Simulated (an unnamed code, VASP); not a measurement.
# Si2Ag: VASP beside the unnamed code

```
CELL_PARAMETERS angstrom
2.74980 -5.86475 0.00000
2.74980 5.86475 0.00000
0.00000 0.00000 3.90836
ATOMIC_POSITIONS crystal
Si 0.10192 0.32163 0.50000
Si 0.89808 0.67837 0.50000
Si 0.32163 0.10192 0.50000
Si 0.67837 0.89808 0.50000
Ag 0.00000 0.50000 0.00000
Ag 0.50000 0.00000 0.00000
```

Alike in both runs: task single point; functional PBE; k mesh 4 × 4 × 4; occupations gaussian, width 0.1 eV; no spin polarisation.

```csv
,VASP,unnamed code
version,VASP 6.6.1,unnamed code
potentials or method,"VASP PAW PBE potentials, release 64 (Si, Ag)","scalar-relativistic, plane waves, PAW"
plane-wave cutoff (eV),520,420
valence electrons in the cell,38,54
```

|  | VASP | unnamed code | unnamed code less VASP |
| --- | --- | --- | --- |
| gap on the k mesh at the Fermi level (eV) | none | none | - |
| pressure (GPa) | -0.9 | -0.9 | 0.00 |
| traceless stress, the component that is largest in VASP (GPa) | -7.11 | -7.13 | -0.021 |
| rms of the force components (eV/Å) | 0.399 | 0.397 | -0.0016 |

Atom by atom the forces differ by 0.003 eV/Å (rms over components). A gap of «none» marks a metal or a gap that the smearing closes. VASP's potentials hold 38 valence electrons a cell and the unnamed code's 54, so a difference there can come from the potentials and not from the codes.

The k mesh is coarse, so the values compare programs but aren't converged.

Cost of the runs:

|  | VASP | unnamed code |
| --- | --- | --- |
| wall time | not given | 5.3 s |
| run on | 1 core | 1 thread |
| processor | virtual AMD Turin | Arm Neoverse V1 |
| launch command | `mpirun -np 1 vasp_std > vasp.out` | `dft run input.yaml --threads 1 --pin off --max-ram 2560MiB --backend cpu --events-out ev --progress --plain --runs-dir out` |

Each run was timed once on a host shared with other jobs, which can slow it. A time includes anything else that the run computed. The unnamed code was a development build.
